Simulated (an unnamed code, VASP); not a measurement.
Two plane-wave programs on K

```
K
1.0
    -2.52419    2.52419    2.52419
     2.52419   -2.52419    2.52419
     2.52419    2.52419   -2.52419
K
1
Direct
  0.00000 0.00000 0.00000
```

Alike in both runs: task single point; functional LDA; k mesh 15 × 15 × 15; occupations fermi-dirac, width 0.1 eV; no spin polarisation.

|  | VASP | unnamed code |
| --- | --- | --- |
| version | VASP 6.6.1 | unnamed code |
| potentials or method | VASP PAW LDA potentials, release 64 (K_sv), cutoff 520 eV | plane waves (420 eV) with PAW, scalar-relativistic |
| valence electrons in the cell | 9 | 9 |

|  | VASP | unnamed code | unnamed code less VASP |
| --- | --- | --- | --- |
| pressure (GPa) | 0.0 | 0.0 | +0.02 |

LDA's correlation is that of Perdew and Zunger in VASP and of Perdew and Wang (1992) in the unnamed code.
